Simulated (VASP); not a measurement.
# SnO in VASP: further runs

SnO is run at these levels: PBE+D3(BJ); tasks: single point.

Program: VASP 6.6.1. These are calculated values, not measurements. Logs are shortened: lines on timing, memory, paths and dates and some standing lists are left out, and cuts for length are marked.

## Step 1: The cell of the first run

The cell holds a slab with vacuum, 8 atoms: a = 3.820 Å, b = 3.820 Å, c = 22.226 Å, α = 90.00°, β = 90.00°, γ = 90.00°.

## Step 2: Single point, PBE+D3(BJ)

INCAR

```
SYSTEM = SnO
PREC = Accurate
ENCUT = 520
EDIFF = 1E-6
ISMEAR = 0
SIGMA = 0.05
LREAL = .False.
LASPH = .True.
NELM = 120
ALGO = Normal
ISIF = 2
LWAVE = .False.
LCHARG = .False.
LDIPOL = .True.
IDIPOL = 3
DIPOL = 0.5 0.5 0.388
GGA = PE
IVDW = 12
NBANDS = 50
GGA_COMPAT = .False.
NELMDL = -8
```

KPOINTS

```
Automatic mesh
0
Gamma
  7 7 1
  0 0 0
```

POSCAR

```
SnO
1.0
    3.8201526160      0.0002954389      0.0000000000
   -0.0003145156      3.8201526145      0.0000000000
    0.0000000000      0.0000000000     22.2260756252
Sn O
4 4
Direct
    0.9999453016      0.9999453016      0.2024648920
    0.4999453016      0.4999453016      0.3087831576
    0.9999453016      0.9999453016      0.4662558513
    0.4999453016      0.4999453016      0.5725741170
    0.9999461184      0.4999461184      0.2556240248
    0.4999461184      0.9999461184      0.2556240248
    0.9999461184      0.4999461184      0.5194149842
    0.4999461184      0.9999461184      0.5194149842
```

Potentials or basis: VASP PAW PBE potentials, release 64 (Sn_d, O).

Launch:

```console
$ cat potpaw_PBE.64/Sn_d/POTCAR potpaw_PBE.64/O/POTCAR > POTCAR
$ mpirun -np 1 vasp_std > vasp.out
```

OUTCAR:

```text
SYSTEM = SnO
   PREC = Accurate
   ENCUT = 520
   EDIFF = 1E-6
   ISMEAR = 0
   LREAL = .False.
   LASPH = .True.
   NELM = 120
   ISIF = 2
   GGA = PE
   IVDW = 12
   NELMDL = -8
 IVDW          = 12

 ion  position               nearest neighbor table
   1  1.000  1.000  0.202-   6 2.25   5 2.25   6 2.25   5 2.25   2 3.59   2 3.59   2 3.59   2 3.59

   2  0.500  0.500  0.309-   5 2.25   6 2.25   5 2.25   6 2.25   1 3.59   1 3.59   1 3.59   1 3.59

   3  1.000  1.000  0.466-   8 2.25   7 2.25   8 2.25   7 2.25   4 3.59   4 3.59   4 3.59   4 3.59

   4  0.500  0.500  0.573-   7 2.25   8 2.25   7 2.25   8 2.25   3 3.59   3 3.59   3 3.59   3 3.59

   5  1.000  0.500  0.256-   2 2.25   1 2.25   2 2.25   1 2.25
   6  0.500  1.000  0.256-   1 2.25   2 2.25   1 2.25   2 2.25
   7  1.000  0.500  0.519-   4 2.25   3 2.25   4 2.25   3 2.25
   8  0.500  1.000  0.519-   4 2.25   3 2.25   4 2.25   3 2.25

  LATTYP: Found a simple tetragonal cell.
 ALAT       =     3.8201526274
 C/A-ratio  =     5.8181119429

  Lattice vectors:

 A1 = (   3.8201526160,   0.0002954389,   0.0000000000)
 A2 = (  -0.0003145156,   3.8201526145,   0.0000000000)
 A3 = (   0.0000000000,   0.0000000000,  22.2260756252)

Analysis of symmetry for initial positions (statically):
=====================================================================
 Subroutine PRICEL returns:
 Original cell was already a primitive cell.

 Routine SETGRP: Setting up the symmetry group for a
 simple tetragonal supercell.

 Subroutine GETGRP returns: Found 16 space group operations
 (whereof  2 operations were pure point group operations)
 out of a pool of 16 trial point group operations.

The static configuration has the point symmetry C_1h.
 The point group associated with its full space group is D_4h.

Analysis of symmetry for dynamics (positions and initial velocities):
=====================================================================
 Subroutine PRICEL returns:
 Original cell was already a primitive cell.

 Routine SETGRP: Setting up the symmetry group for a
 simple tetragonal supercell.

 Subroutine GETGRP returns: Found 16 space group operations
 (whereof  2 operations were pure point group operations)
 out of a pool of 16 trial point group operations.

The dynamic configuration has the point symmetry C_1h.
 The point group associated with its full space group is D_4h.

 Subroutine INISYM returns: Found 16 space group operations
 (whereof  2 operations are pure point group operations),
 and found     1 'primitive' translations

----------------------------------------------------------------------------------------

                                     Primitive cell

  volume of cell :     324.3577

  direct lattice vectors                    reciprocal lattice vectors
     3.820152616  0.000295439  0.000000000     0.261769645  0.000021552  0.000000000
    -0.000314516  3.820152614  0.000000000    -0.000020244  0.261769645  0.000000000
     0.000000000  0.000000000 22.226075625     0.000000000  0.000000000  0.044992198

  length of vectors
     3.820152627  3.820152627 22.226075625     0.261769646  0.261769646  0.044992198

  position of ions in fractional coordinates (direct lattice)
     0.999945302  0.999945302  0.202464892
     0.499945302  0.499945302  0.308783158
     0.999945302  0.999945302  0.466255851
     0.499945302  0.499945302  0.572574117
     0.999946118  0.499946118  0.255624025
     0.499946118  0.999946118  0.255624025
     0.999946118  0.499946118  0.519414984
     0.499946118  0.999946118  0.519414984

  ion indices of the primitive-cell ions
   primitive index   ion index
                 1           1
                 2           2
                 3           3
                 4           4
                 5           5
                 6           6
                 7           7
                 8           8

----------------------------------------------------------------------------------------

 KPOINTS: Automatic mesh

Automatic generation of k-mesh.
 Grid dimensions read from file:
 generate k-points for:    7    7    1

 Generating k-lattice:

  Cartesian coordinates                     Fractional coordinates (reciprocal lattice)
     0.037395664  0.000003079  0.000000000     0.142857143 -0.000000000  0.000000000
    -0.000002892  0.037395664  0.000000000     0.000000000  0.142857143  0.000000000
     0.000000000  0.000000000  0.044992198     0.000000000  0.000000000  1.000000000

  Length of vectors
     0.037395664  0.037395664  0.044992198

  Shift w.r.t. Gamma in fractional coordinates (k-lattice)
     0.000000000  0.000000000  0.000000000

 Subroutine IBZKPT returns following result:
 ===========================================

 Found     10 irreducible k-points:

 Following reciprocal coordinates:
            Coordinates               Weight
  0.000000  0.000000  0.000000      1.000000
  0.142857  0.000000  0.000000      4.000000
  0.285714  0.000000  0.000000      4.000000
  0.428571  0.000000  0.000000      4.000000
  0.142857  0.142857  0.000000      4.000000
  0.285714  0.142857  0.000000      8.000000
  0.428571  0.142857  0.000000      8.000000
  0.285714  0.285714  0.000000      4.000000
  0.428571  0.285714  0.000000      8.000000
  0.428571  0.428571  0.000000      4.000000
   k-points           NKPTS =     10   k-points in BZ     NKDIM =     10   number of bands    NBANDS=     50
   number of dos      NEDOS =    301   number of ions     NIONS =      8
   total plane-waves  NPLWV = 131712
   dimension x,y,z NGX =    28 NGY =   28 NGZ =  168
   dimension x,y,z NGXF=    56 NGYF=   56 NGZF=  336
   ions per type =               4   4
   NGX,Y,Z   is equivalent  to a cutoff of  12.19, 12.19, 12.57 a.u.
   NGXF,Y,Z  is equivalent  to a cutoff of  24.37, 24.37, 25.13 a.u.
 SYSTEM =  SnO
   PREC   = accura    normal or accurate (medium, high low for compatibility)
   ISTART =      0    job   : 0-new  1-cont  2-samecut
   ICHARG =      2    charge: 1-file 2-atom 10-const
   ISPIN  =      1    spin polarized calculation?
   LNONCOLLINEAR =      F non collinear calculations
   LSORBIT =      F    spin-orbit coupling
   LASPH  =      T    aspherical Exc in radial PAW
   ENCUT  =  520.0 eV  38.22 Ry    6.18 a.u.   7.10  7.10 41.33*2*pi/ulx,y,z
   NELM   =    120;   NELMIN=  2; NELMDL= -8     # of ELM steps
   EDIFF  = 0.1E-05   stopping-criterion for ELM
   LREAL  =      F    real-space projection
   EDIFFG = 0.1E-04   stopping-criterion for IOM
   NSW    =      0    number of steps for IOM
   IBRION =     -1    ionic relax: 0-MD 1-quasi-New 2-CG
   NFREE  =      0    steps in history (QN), initial steepest desc. (CG)
   ISIF   =      2    stress and relaxation
   ISYM   =      2    0-nonsym 1-usesym 2-fastsym
   POTIM  = 0.5000    time-step for ionic-motion
   TEBEG  =    0.0;   TEEND  =   0.0 temperature during run
   PSTRESS=    0.0 pullay stress
   NELECT =      80.0000    total number of electrons
   NUPDOWN=      -1.0000    fix difference up-down
   EMIN   =  10.00;   EMAX   =-10.00  energy-range for DOS
   EFERMI =   0.00;   METHOD = LEGACY
   ISMEAR =     0;   SIGMA  =   0.05  broadening in eV -4-tet -1-fermi 0-gaus
   EFERMI_NEDOS =   21; number of points for ismear=-14 and -15
   IALGO  =     38    algorithm
   IMIX   =      4    mixing-type and parameters
     AMIX     =   0.40;   BMIX     =  1.00
     AMIX_MAG =   1.60;   BMIX_MAG =  1.00
  volume/ion in A,a.u.               =      40.54       273.61
  Fermi-wavevector in a.u.,A,eV,Ry     =   1.026668  1.940121 14.341187  1.054047
  Thomas-Fermi vector in A             =   2.160573
   LORBIT       =      0    0 simple, 1 ext, 2 COOP (PROOUT), +10 PAW based schemes
   GGA     = PE    functional components
   LHFCALC =     F    Hartree Fock is set to
   AEXX    =    0.0000 exact exchange contribution
   IVDW    =    12    specifies the selected vdW correction
   LEPSILON=     F    determine dielectric tensor
   LRPA    =     F    only Hartree local field effects (RPA)
 non-spin polarized calculation
 Gauss-broadening in eV      SIGMA  =   0.05
  energy-cutoff  :      520.00
  volume of cell :      324.36
 maximum number of plane-waves:      8769
   NGX = 15   NGY = 15   NGZ = 83

 dipolmoment           0.000000      0.000000      0.000072 electrons x Angstroem

 number of electron      79.9999970 magnetization

 dipolmoment           0.000000      0.000000     -0.000000 electrons x Angstroem

 Free energy of the ion-electron system (eV)
  ---------------------------------------------------
  ext. energy  EPLUGINS =         0.00000000
  ---------------------------------------------------
  free energy    TOTEN  =       -45.24396286 eV

  energy without entropy =      -45.24396286  energy(sigma->0) =      -45.24396286

 E-fermi :   0.2441     XC(G=0):  -5.2463

 val. band max:       -0.0525950678   @ k =   0.1429   0.0000   0.0000
 cond. band min:       2.2236480437   @ k =   0.4286   0.4286   0.0000
 fundamental gap:      2.2762431116
 Fermi energy:         0.2440605860

 k-point     1 :       0.0000    0.0000    0.0000
  band No.  band energies     occupation
      1     -21.0769      2.00000
      2     -21.0763      2.00000
      3     -20.7170      2.00000
      4     -20.7163      2.00000
      5     -20.6798      2.00000
      6     -20.6798      2.00000
[... 42 lines left out ...]
     49       5.3213      0.00000
     50       5.3213      0.00000

 k-point     2 :       0.1429    0.0000    0.0000
  band No.  band energies     occupation
      1     -21.0678      2.00000
      2     -21.0673      2.00000
      3     -20.7177      2.00000
      4     -20.7169      2.00000
      5     -20.6812      2.00000
      6     -20.6800      2.00000
[... 416 lines left out ...]
 k-point    10 :       0.4286    0.4286    0.0000
  band No.  band energies     occupation
      1     -21.0181      2.00000
      2     -21.0162      2.00000
      3     -21.0042      2.00000
      4     -21.0023      2.00000
      5     -20.6852      2.00000
      6     -20.6851      2.00000
[... 42 lines left out ...]
     49       5.7333      0.00000
     50       6.1306      0.00000

------------------------ aborting loop because EDIFF is reached ----------------------------------------

 vacuum level on the upper side and lower side of the slab       (xc-potential included)        -0.126        -0.124

 Edisp (eV)   -1.31040

 E8    (eV) :    -0.5812

  FORCE on cell =-STRESS in cart. coord.  units (eV):
  Direction    XX          YY          ZZ          XY          YZ          ZX
  --------------------------------------------------------------------------------------
  -------------------------------------------------------------------------------------
  Total       0.09334     0.09334    -0.71672    -0.00000    -0.00000     0.00000
  in kB       0.46107     0.46107    -3.54026    -0.00000    -0.00000     0.00000
  external pressure =       -0.87 kB  Pullay stress =        0.00 kB

 VOLUME and BASIS-vectors are now :
 -----------------------------------------------------------------------------
  energy-cutoff  :      520.00
  volume of cell :      324.36
      direct lattice vectors                 reciprocal lattice vectors
     3.820152616  0.000295439  0.000000000     0.261769645  0.000021552  0.000000000
    -0.000314516  3.820152614  0.000000000    -0.000020244  0.261769645  0.000000000
     0.000000000  0.000000000 22.226075625     0.000000000  0.000000000  0.044992198

 POSITION                                       TOTAL-FORCE (eV/Angst)
 -----------------------------------------------------------------------------------
      3.81963      3.82024      4.50000        -0.000000     -0.000000     -0.057707
      1.90971      1.91002      6.86304        -0.000000     -0.000000      0.201000
      3.81963      3.82024     10.36304        -0.000000     -0.000000     -0.201000
      1.90971      1.91002     12.72608        -0.000000     -0.000000      0.057707
      3.81979      1.91017      5.68152         0.000000     -0.000000      0.028610
      1.90956      3.82009      5.68152         0.000000      0.000000      0.028610
      3.81979      1.91017     11.54456         0.000000     -0.000000     -0.028610
      1.90956      3.82009     11.54456        -0.000000      0.000000     -0.028610
 -----------------------------------------------------------------------------------
    total drift:                               -0.013972     -0.013975     -0.000039

  FREE ENERGIE OF THE ION-ELECTRON SYSTEM (eV)
  ---------------------------------------------------
  free  energy   TOTEN  =       -46.5543621872 eV

  energy  without entropy=      -46.5543621872  energy(sigma->0) =      -46.55436219

 vacuum level on the upper side and lower side of the slab         4.807         4.810
```

It took 7.5 min on 1 thread of Oxide Virtual Turin-like, shared host; peak memory 0.36 GiB.

What came out:

```
Free energy                : -46.5544 eV
Largest force              : 0.201 eV/Å
Band gap on the k mesh     : 2.28 eV (least direct gap 2.47 eV)
Dispersion energy per atom : -0.164 eV
```

Forces on the atoms (eV/Å):
```
Sn   0.000  0.000 -0.058
Sn   0.000  0.000  0.201
Sn   0.000  0.000 -0.201
Sn   0.000  0.000  0.058
O    0.000  0.000  0.029
O    0.000  0.000  0.029
O    0.000  0.000 -0.029
O    0.000  0.000 -0.029
```

Caveat: spin-orbit coupling is left out, which moves the levels of the heavy elements.

## Step 3: Single point, PBE+D3(BJ) (layers slid over each other)

INCAR

```
SYSTEM = SnO
ALGO     = Normal         ! electronic algorithm
DIPOL    = 0.5 0.5 0.406
EDIFF    = 1E-6           ! SCF threshold, eV
ENCUT    = 520            ! plane-wave cutoff, eV
GGA      = PE             ! functional
GGA_COMPAT= .False.      
IDIPOL   = 3            
ISIF     = 2              ! what is computed and relaxed
ISMEAR   = 0              ! smearing method
IVDW     = 12             ! dispersion correction
LASPH    = .True.         ! aspherical terms in the spheres
LCHARG   = .False.        ! write CHGCAR
LDIPOL   = .True.       
LREAL    = .False.        ! projectors in reciprocal space
LWAVE    = .False.        ! write WAVECAR
NBANDS   = 50             ! bands
NELM     = 120            ! most SCF steps
NELMDL   = -8           
PREC     = Accurate       ! precision mode
SIGMA    = 0.05           ! smearing width, eV
```

KPOINTS

```
k-points
0
Gamma
  7 7 1
  0 0 0
```

POSCAR

```
SnO
1.0
    3.8201526160      0.0002954389      0.0000000000
   -0.0003145156      3.8201526145      0.0000000000
    0.0000000000      0.0000000000     22.2260756252
Sn O
4 4
Direct
    0.9999453016      0.9999453016      0.2024648920
    0.4999453016      0.4999453016      0.3087831576
    0.9999453016      0.9999453016      0.5022496099
    0.4999453016      0.4999453016      0.6085678756
    0.9999461184      0.4999461184      0.2556240248
    0.4999461184      0.9999461184      0.2556240248
    0.9999461184      0.4999461184      0.5554087427
    0.4999461184      0.9999461184      0.5554087427
```

Potentials or basis: VASP PAW PBE potentials, release 64 (Sn_d, O).

Launch:

```console
$ cat potpaw_PBE.64/Sn_d/POTCAR potpaw_PBE.64/O/POTCAR > POTCAR
$ mpirun -np 1 vasp_std > vasp.out
```

Wall time 5.6 min (1 thread of Oxide Virtual Turin-like, shared host); peak memory 0.35 GiB.

The run converged. Its results:

- Free energy: -46.4239 eV
- Largest force: 0.183 eV/Å
- Band gap on the k mesh: 2.59 eV (least direct gap 2.61 eV)
- Dispersion energy per atom: -0.154 eV

Forces on the atoms (eV/Å):
```
Sn   0.000  0.000 -0.080
Sn   0.000  0.000  0.183
Sn   0.000  0.000 -0.183
Sn   0.000  0.000  0.080
O    0.000  0.000  0.011
O    0.000  0.000  0.011
O    0.000  0.000 -0.011
O    0.000  0.000 -0.011
```

Levels at points of the mesh, in eV from the valence-band top:
| k point | band 36 | band 37 | band 38 | band 39 | band 40 | band 41 | band 42 | band 43 | band 44 | band 45 |
| --- | --- | --- | --- | --- | --- | --- | --- | --- | --- | --- |
| (0.00, 0.00, 0.00) | -1.89 | -1.89 | -1.89 | -0.50 | -0.02 | 2.59 | 2.92 | 2.93 | 3.77 | 4.93 |

Caveat: the cell differs from its parent crystal (layers slid over each other); spin-orbit coupling is left out, which moves the levels of the heavy elements.

## Step 4: Single point, PBE+D3(BJ) (layers slid over each other)

INCAR

```
PREC = Accurate
ENCUT = 520
EDIFF = 1E-6
ISMEAR = 0
SIGMA = 0.05
LREAL = F
LASPH = T
NELM = 120
ALGO = Normal
ISIF = 2
LWAVE = F
LCHARG = F
LDIPOL = T
IDIPOL = 3
DIPOL = 0.5 0.5 0.428
GGA = PE
IVDW = 12
NBANDS = 50
GGA_COMPAT = F
NELMDL = -8
```

KPOINTS

```
regular mesh
0
Gamma
  7 7 1
```

POSCAR

```
SnO
1.0
    3.8201526160      0.0002954389      0.0000000000
   -0.0003145156      3.8201526145      0.0000000000
    0.0000000000      0.0000000000     22.2260756252
Sn O
4 4
Direct
    0.9999453016      0.9999453016      0.2024648920
    0.4999453016      0.4999453016      0.3087831576
    0.9999453016      0.9999453016      0.5472418081
    0.4999453016      0.4999453016      0.6535600738
    0.9999461184      0.4999461184      0.2556240248
    0.4999461184      0.9999461184      0.2556240248
    0.9999461184      0.4999461184      0.6004009409
    0.4999461184      0.9999461184      0.6004009409
```

Launch:

```console
$ cat potpaw_PBE.64/Sn_d/POTCAR potpaw_PBE.64/O/POTCAR > POTCAR
$ mpirun -np 1 vasp_std > vasp.out
```

Run time: 5.5 min. Hardware: 1 thread of Oxide Virtual Turin-like, shared host; peak memory 0.37 GiB.

The run converged. Its results:

```
Free energy                : -46.3382 eV
Largest force              : 0.140 eV/Å
Band gap on the k mesh     : 2.76 eV (least direct gap 2.79 eV)
Dispersion energy per atom : -0.146 eV
```

Forces on the atoms (eV/Å):
```
Sn   0.000  0.000 -0.091
Sn   0.000  0.000  0.140
Sn   0.000  0.000 -0.140
Sn   0.000  0.000  0.091
O    0.000  0.000  0.003
O    0.000  0.000  0.003
O    0.000  0.000 -0.003
O    0.000  0.000 -0.003
```

Levels at points of the mesh, in eV from the valence-band top:
```tsv
k point	band 36	band 37	band 38	band 39	band 40	band 41	band 42	band 43	band 44	band 45
(0.00, 0.00, 0.00)	-1.76	-1.76	-1.76	-0.23	-0.03	2.76	3.05	3.06	3.51	5.04
```

Caveat: the cell differs from its parent crystal (layers slid over each other); spin-orbit coupling is left out, which moves the levels of the heavy elements.

## Step 5: Summary

| cell | gap on the mesh (eV) | largest force (eV/Å) |
| --- | --- | --- |
| as given, atomic positions A | 2.28 | 0.20 |
| as given, atomic positions B | 2.59 | 0.18 |
| as given, atomic positions C | 2.76 | 0.14 |

Alike in all rows: task single point; level PBE+D3(BJ); potentials or basis VASP PAW PBE potentials, release 64 (Sn_d, O); no spin polarisation; k mesh 7 × 7 × 1; cutoff (eV) 520; smearing gaussian 0.05 eV.

Caveats: spin-orbit coupling is left out, which moves the levels of the heavy elements.

Total energies depend on the potentials used, so only differences within one code and one set of settings carry meaning.
